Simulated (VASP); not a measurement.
# NaAl3 (Cm) in VASP: single point with PBE

Aim: the single point of NaAl3 with PBE.

All numbers are computed with VASP 6.6.1; they aren't measurements. Logs are shortened: lines on timing, memory, paths and dates and some standing lists are left out, and cuts for length are marked.

### Step 1. The cell of the first run

The structure is monoclinic, space group Cm (No. 8). The conventional cell has a = 5.743 Å, b = 8.081 Å, c = 3.986 Å, α = 90.00°, β = 131.32°, γ = 90.00°. Within 3.7 Å of Na (site symmetry m) lie 12 Al at 2.82 to 3.14 Å. Within 3.7 Å of Al (site symmetry 1) lie 8 Al at 2.78 to 3.00 Å and 4 Na at 2.82 to 3.01 Å. Within 3.7 Å of Al (site symmetry m) lie 8 Al at 2.78 to 3.00 Å and 4 Na at 2.82 to 3.14 Å.

### Step 2. Single point, PBE (strained and its atoms moved)

INCAR

```
  PREC = Accurate
  ENCUT = 520
  EDIFF = 1E-7
  ISMEAR = 0
  SIGMA = 0.1
  LREAL = F
  LASPH = T
  NELM = 100
  ALGO = Normal
  ISIF = 2
  LWAVE = F
  LCHARG = F
  GGA = PE
  NBANDS = 16
```

KPOINTS

```
Automatic mesh
0
Gamma
  12 12 12
```

POSCAR

```
NaAl3
1.0
   -2.0395466567      2.2050915047      4.0406653291
    2.0395466567     -2.2050915047      4.0406653291
    1.9458246890      2.1113695371     -4.0406653291
Na Al
1 3
Direct
    0.0166465647      0.0006903322      0.0173368969
    0.7482465660      0.2427236467      0.4910898494
    0.2483662027      0.7428432835      0.4910898494
    0.4867406666      0.5137427376      0.0004834042
```

Potentials or basis: VASP PAW PBE potentials, release 64 (Na_pv, Al).

On the command line:

```console
$ cat potpaw_PBE.64/Na_pv/POTCAR potpaw_PBE.64/Al/POTCAR > POTCAR
$ mpirun -np 1 vasp_std > vasp.out
```

OUTCAR:

```text
PREC = Accurate
   ENCUT = 520
   EDIFF = 1E-7
   ISMEAR = 0
   LREAL = F
   LASPH = T
   NELM = 100
   ISIF = 2
   GGA = PE

 ion  position               nearest neighbor table
   1  0.017  0.001  0.017-   4 2.82   2 2.82   3 2.82   2 2.86   3 2.86   4 2.87   3 2.90   2 2.90
                             4 2.93   3 3.01   2 3.01
   2  0.748  0.243  0.491-   4 2.78   1 2.82   1 2.86   3 2.87   3 2.87   4 2.90   1 2.90   4 2.92
                             4 3.00   3 3.00   3 3.00   1 3.01
   3  0.248  0.743  0.491-   4 2.78   1 2.82   1 2.86   2 2.87   2 2.87   4 2.90   1 2.90   4 2.92
                             4 3.00   2 3.00   2 3.00   1 3.01
   4  0.487  0.514  0.000-   3 2.78   2 2.78   1 2.82   1 2.87   3 2.90   2 2.90   2 2.92   3 2.92
                             1 2.93   2 3.00   3 3.00

  LATTYP: Found a base centered monoclinic cell.
 ALAT       =     5.7425134018
 B/A-ratio  =     1.4072811142
 C/A-ratio  =     0.6942035517
 COS(beta)  =    -0.6602156392

  Lattice vectors:

 A1 = (  -1.9458246890,  -2.1113695371,   4.0406653291)
 A2 = (  -1.9458246890,  -2.1113695371,  -4.0406653291)
 A3 = (   3.9853713457,  -0.0937219676,   0.0000000000)

Analysis of symmetry for initial positions (statically):
=====================================================================
 Subroutine PRICEL returns:
 Original cell was already a primitive cell.

 Routine SETGRP: Setting up the symmetry group for a
 base centered monoclinic supercell.

 Subroutine GETGRP returns: Found  2 space group operations
 (whereof  2 operations were pure point group operations)
 out of a pool of  4 trial point group operations.

The static configuration has the point symmetry C_1h.

Analysis of symmetry for dynamics (positions and initial velocities):
=====================================================================
 Subroutine PRICEL returns:
 Original cell was already a primitive cell.

 Routine SETGRP: Setting up the symmetry group for a
 base centered monoclinic supercell.

 Subroutine GETGRP returns: Found  2 space group operations
 (whereof  2 operations were pure point group operations)
 out of a pool of  4 trial point group operations.

The dynamic configuration has the point symmetry C_1h.

 Subroutine INISYM returns: Found  2 space group operations
 (whereof  2 operations are pure point group operations),
 and found     1 'primitive' translations

----------------------------------------------------------------------------------------

                                     Primitive cell

  volume of cell :      69.4749

  direct lattice vectors                    reciprocal lattice vectors
    -2.039546657  2.205091505  4.040665329     0.005450880  0.231789621  0.123741998
     2.039546657 -2.205091505  4.040665329     0.251045832  0.005450880  0.123741998
     1.945824689  2.111369537 -4.040665329     0.256496712  0.237240500  0.000000000

  length of vectors
     5.034794476  5.034794476  4.956923577     0.262808338  0.279938929  0.349390352

  position of ions in fractional coordinates (direct lattice)
     0.016646565  0.000690332  0.017336897
     0.748246566  0.242723647  0.491089849
     0.248366203  0.742843284  0.491089849
     0.486740667  0.513742738  0.000483404

  ion indices of the primitive-cell ions
   primitive index   ion index
                 1           1
                 2           2
                 3           3
                 4           4

----------------------------------------------------------------------------------------

 KPOINTS: Automatic mesh

Automatic generation of k-mesh.
 Grid dimensions read from file:
 generate k-points for:   12   12   12

 Generating k-lattice:

  Cartesian coordinates                     Fractional coordinates (reciprocal lattice)
     0.000454240  0.019315802  0.010311833     0.083333333  0.000000000 -0.000000000
     0.020920486  0.000454240  0.010311833     0.000000000  0.083333333  0.000000000
     0.021374726  0.019770042  0.000000000     0.000000000  0.000000000  0.083333333

  Length of vectors
     0.021900695  0.023328244  0.029115863

  Shift w.r.t. Gamma in fractional coordinates (k-lattice)
     0.000000000  0.000000000  0.000000000

 Subroutine IBZKPT returns following result:
 ===========================================

 Found    476 irreducible k-points:

 Following reciprocal coordinates:
            Coordinates               Weight
  0.000000  0.000000  0.000000      1.000000
  0.083333  0.000000  0.000000      4.000000
  0.166667  0.000000 -0.000000      4.000000
  0.250000  0.000000  0.000000      4.000000
  0.333333  0.000000  0.000000      4.000000
  0.416667  0.000000  0.000000      4.000000
[... 16 lines left out ...]
  0.250000  0.166667  0.000000      4.000000
  0.333333  0.166667  0.000000      4.000000
 [... further k-points ...]
   k-points           NKPTS =    476   k-points in BZ     NKDIM =    476   number of bands    NBANDS=     16
   number of dos      NEDOS =    301   number of ions     NIONS =      4
   total plane-waves  NPLWV =  64000
   dimension x,y,z NGX =    40 NGY =   40 NGZ =   40
   dimension x,y,z NGXF=    80 NGYF=   80 NGZF=   80
   ions per type =               1   3
   NGX,Y,Z   is equivalent  to a cutoff of  13.21, 13.21, 13.42 a.u.
   NGXF,Y,Z  is equivalent  to a cutoff of  26.42, 26.42, 26.83 a.u.
 SYSTEM =  unknown system
   PREC   = accura    normal or accurate (medium, high low for compatibility)
   ISTART =      0    job   : 0-new  1-cont  2-samecut
   ICHARG =      2    charge: 1-file 2-atom 10-const
   ISPIN  =      1    spin polarized calculation?
   LNONCOLLINEAR =      F non collinear calculations
   LSORBIT =      F    spin-orbit coupling
   LASPH  =      T    aspherical Exc in radial PAW
   ENCUT  =  520.0 eV  38.22 Ry    6.18 a.u.   9.36  9.36  9.22*2*pi/ulx,y,z
   NELM   =    100;   NELMIN=  2; NELMDL= -5     # of ELM steps
   EDIFF  = 0.1E-06   stopping-criterion for ELM
   LREAL  =      F    real-space projection
   EDIFFG = 0.1E-05   stopping-criterion for IOM
   NSW    =      0    number of steps for IOM
   IBRION =     -1    ionic relax: 0-MD 1-quasi-New 2-CG
   NFREE  =      0    steps in history (QN), initial steepest desc. (CG)
   ISIF   =      2    stress and relaxation
   ISYM   =      2    0-nonsym 1-usesym 2-fastsym
   POTIM  = 0.5000    time-step for ionic-motion
   TEBEG  =    0.0;   TEEND  =   0.0 temperature during run
   PSTRESS=    0.0 pullay stress
   NELECT =      16.0000    total number of electrons
   NUPDOWN=      -1.0000    fix difference up-down
   EMIN   =  10.00;   EMAX   =-10.00  energy-range for DOS
   EFERMI =   0.00;   METHOD = LEGACY
   ISMEAR =     0;   SIGMA  =   0.10  broadening in eV -4-tet -1-fermi 0-gaus
   EFERMI_NEDOS =   21; number of points for ismear=-14 and -15
   IALGO  =     38    algorithm
   IMIX   =      4    mixing-type and parameters
     AMIX     =   0.40;   BMIX     =  1.00
     AMIX_MAG =   1.60;   BMIX_MAG =  1.00
  volume/ion in A,a.u.               =      17.37       117.21
  Fermi-wavevector in a.u.,A,eV,Ry     =   1.003473  1.896289 13.700490  1.006958
  Thomas-Fermi vector in A             =   2.136027
   LORBIT       =      0    0 simple, 1 ext, 2 COOP (PROOUT), +10 PAW based schemes
   GGA     = PE    functional components
   LHFCALC =     F    Hartree Fock is set to
   AEXX    =    0.0000 exact exchange contribution
   IVDW    =     0    specifies the selected vdW correction
   LEPSILON=     F    determine dielectric tensor
   LRPA    =     F    only Hartree local field effects (RPA)
 non-spin polarized calculation
 Gauss-broadening in eV      SIGMA  =   0.10
  energy-cutoff  :      520.00
  volume of cell :       69.47
 maximum number of plane-waves:      1893
 NGX is ok and might be reduce to    40
   NGX = 19   NGY = 19   NGZ = 19

 number of electron      16.0000000 magnetization

 Free energy of the ion-electron system (eV)
  ---------------------------------------------------
  ext. energy  EPLUGINS =         0.00000000
  ---------------------------------------------------
  free energy    TOTEN  =       -11.60019628 eV

  energy without entropy =      -11.59424400  energy(sigma->0) =      -11.59722014

 E-fermi :   6.2258     XC(G=0):  -9.7550

 val. band max:        6.2189114515   @ k =  -0.0833   0.0833  -0.0000
 cond. band min:       6.2329437599   @ k =   0.2500   0.2500   0.2500
 fundamental gap:      0.0140323084
 Fermi energy:         6.2257633651

 k-point     1 :       0.0000    0.0000    0.0000
  band No.  band energies     occupation
      1     -17.7271      2.00000
      2     -17.7099      2.00000
      3     -17.7001      2.00000
      4      -3.4279      2.00000
      5       4.5380      2.00000
      6       5.3066      2.00000
[... 8 lines left out ...]
     15      12.2624      0.00000
     16      12.5326      0.00000

 k-point     2 :       0.0833    0.0000    0.0000
  band No.  band energies     occupation
      1     -17.7272      2.00000
      2     -17.7099      2.00000
      3     -17.7007      2.00000
      4      -3.3575      2.00000
      5       4.0673      2.00000
      6       4.9046      2.00000
[... 8 lines left out ...]
     15      11.7214      0.00000
     16      13.0080      0.00000

 k-point     3 :       0.1667    0.0000   -0.0000
  band No.  band energies     occupation
      1     -17.7275      2.00000
      2     -17.7100      2.00000
      3     -17.7022      2.00000
      4      -3.1474      2.00000
      5       3.0929      2.00000
      6       4.3720      2.00000
[... 8 lines left out ...]
     15      11.8427      0.00000
     16      13.0811      0.00000
[... 362 lines left out ...]
 k-point    23 :       0.2500    0.1667    0.0000
  band No.  band energies     occupation
      1     -17.7284      2.00000
      2     -17.7144      2.00000
      3     -17.7043      2.00000
      4      -2.2770      2.00000
      5       1.6715      2.00000
      6       2.9820      2.00000
[... 8 lines left out ...]
     15      12.9317      0.00000
     16      13.5153      0.00000

 k-point    24 :       0.3333    0.1667    0.0000
  band No.  band energies     occupation
      1     -17.7286      2.00000
      2     -17.7144      2.00000
      3     -17.7063      2.00000
      4      -1.7484      2.00000
      5       0.7260      2.00000
      6       2.8336      2.00000
[... 8 lines left out ...]
     15      12.4084      0.00000
     16      13.6906      0.00000

 [... further k-points ...]

------------------------ aborting loop because EDIFF is reached ----------------------------------------

  FORCE on cell =-STRESS in cart. coord.  units (eV):
  Direction    XX          YY          ZZ          XY          YZ          ZX
  --------------------------------------------------------------------------------------
  -------------------------------------------------------------------------------------
  Total        4.2677560      1.2201277      2.5626292      0.7162508      0.0000000      0.0000000
  in kB       98.4197994     28.1376737     59.0974384     16.5176409      0.0000000      0.0000000
  external PRESSURE =      61.8849705 kB  Pullay stress =       0.0000000 kB

 VOLUME and BASIS-vectors are now :
 -----------------------------------------------------------------------------
  energy-cutoff  :      520.00
  volume of cell :       69.47
      direct lattice vectors                 reciprocal lattice vectors
    -2.039546657  2.205091505  4.040665329     0.005450880  0.231789621  0.123741998
     2.039546657 -2.205091505  4.040665329     0.251045832  0.005450880  0.123741998
     1.945824689  2.111369537 -4.040665329     0.256496712  0.237240500  0.000000000

 POSITION                                       TOTAL-FORCE (eV/Angst)
 -----------------------------------------------------------------------------------
      0.00119      0.07179      0.00000        -0.047620     -0.509377      0.000000
     -0.07546      2.15160      2.01985         0.170340      0.050694     -0.171373
      1.96408     -0.05350      2.02082         0.170340      0.050694      0.171373
      0.05601     -0.05852      4.04067        -0.293059      0.407990      0.000000
 -----------------------------------------------------------------------------------
    total drift:                                0.000023     -0.000047      0.000000

  FREE ENERGIE OF THE ION-ELECTRON SYSTEM (eV)
  ---------------------------------------------------
  free  energy   TOTEN  =       -11.6001962783 eV

  energy  without entropy=      -11.5942439976  energy(sigma->0) =      -11.59722014
```

It took 13 min on 1 thread of AMD EPYC 7R43 (Zen 3), shared host; peak memory 0.52 GiB.

What came out:

```yaml
Free_energy: -11.6002 eV
Pressure: 6.2 GPa
Largest_force: 0.512 eV/Å
Band_gap_on_the_k_mesh: zero (band 8 reaches 8.40 eV, above the bottom of band 9 at 4.94 eV)
```

Forces in eV/Å, atoms in the order of the input:
```
Na  -0.048 -0.509  0.000
Al   0.170  0.051 -0.171
Al   0.170  0.051  0.171
Al  -0.293  0.408  0.000
```

Levels at points of the mesh, in eV from the Fermi level:
| k point | band 4 | band 5 | band 6 | band 7 | band 8 | band 9 | band 10 | band 11 | band 12 | band 13 |
| --- | --- | --- | --- | --- | --- | --- | --- | --- | --- | --- |
| (0.00, 0.00, 0.00) | -9.65 | -1.69 | -0.92 | -0.52 | 0.17 | 0.56 | 0.66 | 0.93 | 1.56 | 2.43 |
| (0.50, 0.00, 0.00) | -7.53 | -6.74 | -2.59 | -2.48 | 0.42 | 1.49 | 2.44 | 3.42 | 4.93 | 5.38 |
| (0.00, 0.50, 0.00) | -7.15 | -6.47 | -2.39 | -2.30 | -0.28 | 0.67 | 1.47 | 2.45 | 4.26 | 4.84 |
| (0.50, 0.50, 0.00) | -5.88 | -5.61 | -3.68 | -3.54 | -2.62 | -0.99 | 1.83 | 3.29 | 3.73 | 5.25 |
| (0.00, 0.00, 0.50) | -5.57 | -5.29 | -4.25 | -3.68 | -2.95 | -1.29 | 2.23 | 3.58 | 4.19 | 5.62 |
| (0.50, 0.50, 0.50) | -7.88 | -6.88 | -2.25 | -1.47 | -1.13 | 1.00 | 5.41 | 5.70 | 5.97 | 6.36 |

Caveat: the cell differs from its parent crystal (strained and its atoms moved).
